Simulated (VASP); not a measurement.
# AlCl5 (R32) in VASP: single point with PBE

Aim: the single point of AlCl5 with PBE.

Program: VASP 6.6.1. These are calculated values, not measurements. Logs are shortened: lines on timing, memory, paths and dates and some standing lists are left out, and cuts for length are marked.

## Step 1: The cell of the first run

The structure is trigonal, space group R32 (No. 155). Conventional cell: a = 6.162 Å, b = 6.162 Å, c = 17.042 Å, α = 90.00°, β = 90.00°, γ = 120.00°. Al (site symmetry 32) has 12 Cl at 3.49 to 3.56 Å within 4.6 Å. Cl (site symmetry 2) has 2 Al at 3.49 Å and 10 Cl at 3.51 to 3.64 Å within 4.6 Å. Within 4.6 Å of Cl (site symmetry 3) lie 9 Cl at 3.51 to 3.56 Å and 3 Al at 3.56 Å.

The cell was generated, and may not be a known phase.

## Step 2: Single point, PBE

File INCAR:

```
PREC = Accurate
ENCUT = 500
EDIFF = 1E-6
ISMEAR = 0
SIGMA = 0.1
LREAL = F
LASPH = T
NELM = 120
ALGO = Normal
ISIF = 2
LWAVE = F
LCHARG = F
GGA = PE
NBANDS = 28
GGA_COMPAT = F
```

File KPOINTS:

```
regular mesh
0
Gamma
  3 3 3
```

File POSCAR:

```
AlCl5
1.0
    3.0811331200      1.7788930300      5.6805816400
   -3.0811331200      1.7788930300      5.6805816400
    0.0000000000     -3.5577860700      5.6805816400
Al Cl
1 5
Direct
    0.5000000000      0.5000000000      0.5000000000
    0.6589545500      0.3410454500      0.0000000000
    0.0000000000      0.6589545500      0.3410454500
    0.3410454500      0.0000000000      0.6589545500
    0.1656002800      0.1656002800      0.1656002800
    0.8343997200      0.8343997200      0.8343997200
```

Potentials or basis: VASP PAW PBE potentials, release 64 (Al, Cl).

Run with:

```sh
cat potpaw_PBE.64/Al/POTCAR potpaw_PBE.64/Cl/POTCAR > POTCAR
mpirun -np 1 vasp_std > vasp.out
```

OUTCAR:

```text
PREC = Accurate
   ENCUT = 500
   EDIFF = 1E-6
   ISMEAR = 0
   LREAL = F
   LASPH = T
   NELM = 120
   ISIF = 2
   GGA = PE

 ion  position               nearest neighbor table
   1  0.500  0.500  0.500-
   2  0.659  0.341  0.000-
   3  0.000  0.659  0.341-
   4  0.341  0.000  0.659-
   5  0.166  0.166  0.166-
   6  0.834  0.834  0.834-

  LATTYP: Found a trigonal (rhomboedric) cell.
 ALAT       =     6.7027493974
 COS(alpha) =     0.5773849530

  Lattice vectors:

 A1 = (   3.0811331200,   1.7788930300,   5.6805816400)
 A2 = (  -3.0811331200,   1.7788930300,   5.6805816400)
 A3 = (   0.0000000000,  -3.5577860700,   5.6805816400)

Analysis of symmetry for initial positions (statically):
=====================================================================
 Subroutine PRICEL returns:
 Original cell was already a primitive cell.

 Routine SETGRP: Setting up the symmetry group for a
 trigonal (rhombohedral) supercell.

 Subroutine GETGRP returns: Found  6 space group operations
 (whereof  6 operations were pure point group operations)
 out of a pool of 12 trial point group operations.

The static configuration has the point symmetry D_3 .

Analysis of symmetry for dynamics (positions and initial velocities):
=====================================================================
 Subroutine PRICEL returns:
 Original cell was already a primitive cell.

 Routine SETGRP: Setting up the symmetry group for a
 trigonal (rhombohedral) supercell.

 Subroutine GETGRP returns: Found  6 space group operations
 (whereof  6 operations were pure point group operations)
 out of a pool of 12 trial point group operations.

The dynamic configuration has the point symmetry D_3 .

 Subroutine INISYM returns: Found  6 space group operations
 (whereof  6 operations are pure point group operations),
 and found     1 'primitive' translations

----------------------------------------------------------------------------------------

                                     Primitive cell

  volume of cell :     186.8118

  direct lattice vectors                    reciprocal lattice vectors
     3.081133120  1.778893030  5.680581640     0.162277961  0.093691225  0.058679437
    -3.081133120  1.778893030  5.680581640    -0.162277961  0.093691225  0.058679437
     0.000000000 -3.557786070  5.680581640     0.000000000 -0.187382449  0.058679437

  length of vectors
     6.702749397  6.702749397  6.702749398     0.196355439  0.196355439  0.196355439

  position of ions in fractional coordinates (direct lattice)
     0.500000000  0.500000000  0.500000000
     0.658954550  0.341045450  0.000000000
     1.000000000  0.658954550  0.341045450
     0.341045450  1.000000000  0.658954550
     0.165600280  0.165600280  0.165600280
     0.834399720  0.834399720  0.834399720

  ion indices of the primitive-cell ions
   primitive index   ion index
                 1           1
                 2           2
                 3           3
                 4           4
                 5           5
                 6           6

----------------------------------------------------------------------------------------

 KPOINTS: regular mesh

Automatic generation of k-mesh.
 Grid dimensions read from file:
 generate k-points for:    3    3    3

 Generating k-lattice:

  Cartesian coordinates                     Fractional coordinates (reciprocal lattice)
     0.054092654  0.031230408  0.019559812     0.333333333 -0.000000000  0.000000000
    -0.054092654  0.031230408  0.019559812    -0.000000000  0.333333333  0.000000000
     0.000000000 -0.062460816  0.019559812     0.000000000  0.000000000  0.333333333

  Length of vectors
     0.065451813  0.065451813  0.065451813

  Shift w.r.t. Gamma in fractional coordinates (k-lattice)
     0.000000000  0.000000000  0.000000000

 Subroutine IBZKPT returns following result:
 ===========================================

 Found      6 irreducible k-points:

 Following reciprocal coordinates:
            Coordinates               Weight
  0.000000  0.000000  0.000000      1.000000
  0.333333  0.000000  0.000000      6.000000
  0.333333  0.333333  0.000000      6.000000
 -0.333333  0.333333  0.000000      6.000000
  0.333333  0.333333  0.333333      2.000000
 -0.333333  0.333333  0.333333      6.000000
   k-points           NKPTS =      6   k-points in BZ     NKDIM =      6   number of bands    NBANDS=     28
   number of dos      NEDOS =    301   number of ions     NIONS =      6
   total plane-waves  NPLWV = 125000
   dimension x,y,z NGX =    50 NGY =   50 NGZ =   50
   dimension x,y,z NGXF=   100 NGYF=  100 NGZF=  100
   ions per type =               1   5
   NGX,Y,Z   is equivalent  to a cutoff of  12.40, 12.40, 12.40 a.u.
   NGXF,Y,Z  is equivalent  to a cutoff of  24.80, 24.80, 24.80 a.u.
 SYSTEM =  unknown system
   PREC   = accura    normal or accurate (medium, high low for compatibility)
   ISTART =      0    job   : 0-new  1-cont  2-samecut
   ICHARG =      2    charge: 1-file 2-atom 10-const
   ISPIN  =      1    spin polarized calculation?
   LNONCOLLINEAR =      F non collinear calculations
   LSORBIT =      F    spin-orbit coupling
   LASPH  =      T    aspherical Exc in radial PAW
   ENCUT  =  500.0 eV  36.75 Ry    6.06 a.u.  12.22 12.22 12.22*2*pi/ulx,y,z
   NELM   =    120;   NELMIN=  2; NELMDL= -5     # of ELM steps
   EDIFF  = 0.1E-05   stopping-criterion for ELM
   LREAL  =      F    real-space projection
   EDIFFG = 0.1E-04   stopping-criterion for IOM
   NSW    =      0    number of steps for IOM
   IBRION =     -1    ionic relax: 0-MD 1-quasi-New 2-CG
   NFREE  =      0    steps in history (QN), initial steepest desc. (CG)
   ISIF   =      2    stress and relaxation
   ISYM   =      2    0-nonsym 1-usesym 2-fastsym
   POTIM  = 0.5000    time-step for ionic-motion
   TEBEG  =    0.0;   TEEND  =   0.0 temperature during run
   PSTRESS=    0.0 pullay stress
   NELECT =      38.0000    total number of electrons
   NUPDOWN=      -1.0000    fix difference up-down
   EMIN   =  10.00;   EMAX   =-10.00  energy-range for DOS
   EFERMI =   0.00;   METHOD = LEGACY
   ISMEAR =     0;   SIGMA  =   0.10  broadening in eV -4-tet -1-fermi 0-gaus
   EFERMI_NEDOS =   21; number of points for ismear=-14 and -15
   IALGO  =     38    algorithm
   IMIX   =      4    mixing-type and parameters
     AMIX     =   0.40;   BMIX     =  1.00
     AMIX_MAG =   1.60;   BMIX_MAG =  1.00
  volume/ion in A,a.u.               =      31.14       210.11
  Fermi-wavevector in a.u.,A,eV,Ry     =   0.962797  1.819422 12.612294  0.926977
  Thomas-Fermi vector in A             =   2.092287
   LORBIT       =      0    0 simple, 1 ext, 2 COOP (PROOUT), +10 PAW based schemes
   GGA     = PE    functional components
   LHFCALC =     F    Hartree Fock is set to
   AEXX    =    0.0000 exact exchange contribution
   IVDW    =     0    specifies the selected vdW correction
   LEPSILON=     F    determine dielectric tensor
   LRPA    =     F    only Hartree local field effects (RPA)
 non-spin polarized calculation
 Gauss-broadening in eV      SIGMA  =   0.10
  energy-cutoff  :      500.00
  volume of cell :      186.81
 maximum number of plane-waves:      4759
 NGX is ok and might be reduce to    50

 number of electron      38.0000002 magnetization

 Free energy of the ion-electron system (eV)
  ---------------------------------------------------
  ext. energy  EPLUGINS =         0.00000000
  ---------------------------------------------------
  free energy    TOTEN  =        -9.30727722 eV

  energy without entropy =       -9.20846433  energy(sigma->0) =       -9.25787078

 E-fermi :  -1.0604     XC(G=0):  -7.7818

 val. band max:       -1.0659621595   @ k =  -0.3333   0.3333   0.3333
 cond. band min:      -1.0235714118   @ k =  -0.3333   0.3333   0.0000
 fundamental gap:      0.0423907476
 Fermi energy:        -1.0603670686

 k-point     1 :       0.0000    0.0000    0.0000
  band No.  band energies     occupation
      1     -14.4707      2.00000
      2     -13.8656      2.00000
      3     -13.8016      2.00000
      4     -13.8016      2.00000
      5     -13.7501      2.00000
      6      -3.4213      2.00000
[... 20 lines left out ...]
     27       8.7345      0.00000
     28       8.7345      0.00000

 k-point     2 :       0.3333    0.0000    0.0000
  band No.  band energies     occupation
      1     -14.3126      2.00000
      2     -13.9773      2.00000
      3     -13.8515      2.00000
      4     -13.8119      2.00000
      5     -13.7627      2.00000
      6      -3.7830      2.00000
[... 20 lines left out ...]
     27       8.5880      0.00000
     28       8.7887      0.00000

 k-point     3 :       0.3333    0.3333    0.0000
  band No.  band energies     occupation
      1     -14.2756      2.00000
      2     -13.9143      2.00000
      3     -13.9040      2.00000
      4     -13.8716      2.00000
      5     -13.7590      2.00000
      6      -4.0254      2.00000
[... 20 lines left out ...]
     27       8.4980      0.00000
     28       8.8605      0.00000

 k-point     4 :      -0.3333    0.3333    0.0000
  band No.  band energies     occupation
      1     -14.1100      2.00000
      2     -14.0588      2.00000
      3     -13.9665      2.00000
      4     -13.8430      2.00000
      5     -13.7558      2.00000
      6      -4.1657      2.00000
[... 20 lines left out ...]
     27       8.3035      0.00000
     28       8.6179      0.00000

 k-point     5 :       0.3333    0.3333    0.3333
  band No.  band energies     occupation
      1     -14.3487      2.00000
      2     -14.0076      2.00000
      3     -13.8042      2.00000
      4     -13.8016      2.00000
      5     -13.7512      2.00000
      6      -3.8215      2.00000
[... 20 lines left out ...]
     27       8.4521      0.00000
     28       8.8275      0.00000

 k-point     6 :      -0.3333    0.3333    0.3333
  band No.  band energies     occupation
      1     -14.1590      2.00000
      2     -14.0532      2.00000
      3     -13.9433      2.00000
      4     -13.8464      2.00000
      5     -13.7304      2.00000
      6      -4.0870      2.00000
[... 20 lines left out ...]
     27       8.5722      0.00000
     28       9.2569      0.00000

------------------------ aborting loop because EDIFF is reached ----------------------------------------

  FORCE on cell =-STRESS in cart. coord.  units (eV):
  Direction    XX          YY          ZZ          XY          YZ          ZX
  --------------------------------------------------------------------------------------
  -------------------------------------------------------------------------------------
  Total       -5.4958314     -5.4958313     -6.3409916     -0.0000000      0.0000000     -0.0000000
  in kB      -47.1345785    -47.1345783    -54.3830312     -0.0000000      0.0000000     -0.0000000
  external PRESSURE =     -49.5507293 kB  Pullay stress =       0.0000000 kB

 VOLUME and BASIS-vectors are now :
 -----------------------------------------------------------------------------
  energy-cutoff  :      500.00
  volume of cell :      186.81
      direct lattice vectors                 reciprocal lattice vectors
     3.081133120  1.778893030  5.680581640     0.162277961  0.093691225  0.058679437
    -3.081133120  1.778893030  5.680581640    -0.162277961  0.093691225  0.058679437
     0.000000000 -3.557786070  5.680581640     0.000000000 -0.187382449  0.058679437

 POSITION                                       TOTAL-FORCE (eV/Angst)
 -----------------------------------------------------------------------------------
      0.00000     -0.00000      8.52087         0.000000     -0.000000      0.000000
      0.97952      1.77889      5.68058        -0.159151     -0.000000      0.000000
     -2.03033     -0.04116      5.68058         0.079576     -0.137829      0.000000
      1.05081     -1.73774      5.68058         0.079576      0.137829      0.000000
      0.00000     -0.00000      2.82212         0.000000     -0.000000      0.047467
      0.00000     -0.00000     14.21963         0.000000      0.000000     -0.047467
 -----------------------------------------------------------------------------------
    total drift:                                0.000000      0.000000     -0.000000

  FREE ENERGIE OF THE ION-ELECTRON SYSTEM (eV)
  ---------------------------------------------------
  free  energy   TOTEN  =        -9.3072772206 eV

  energy  without entropy=       -9.2084643307  energy(sigma->0) =       -9.25787078
```

Wall time 49 s (1 thread of Intel Xeon 8481C, shared host); peak memory 0.33 GiB.

Results:

| Item | Value |
| --- | --- |
| Free energy | -9.3073 eV |
| Pressure | -5.0 GPa |
| Largest force | 0.159 eV/Å |
| Band gap on the k mesh | zero (bands 19 and 20 overlap by 0.20 eV) |

Forces in eV/Å, atoms in the order of the input:
```
Al   0.000  0.000  0.000
Cl  -0.159  0.000  0.000
Cl   0.080 -0.138  0.000
Cl   0.080  0.138  0.000
Cl   0.000  0.000  0.047
Cl   0.000  0.000 -0.047
```

Caveat: the k points lie up to 0.41 Å⁻¹ apart.

The gap in the log of VASP goes by the Fermi energy; the results here count the filled bands.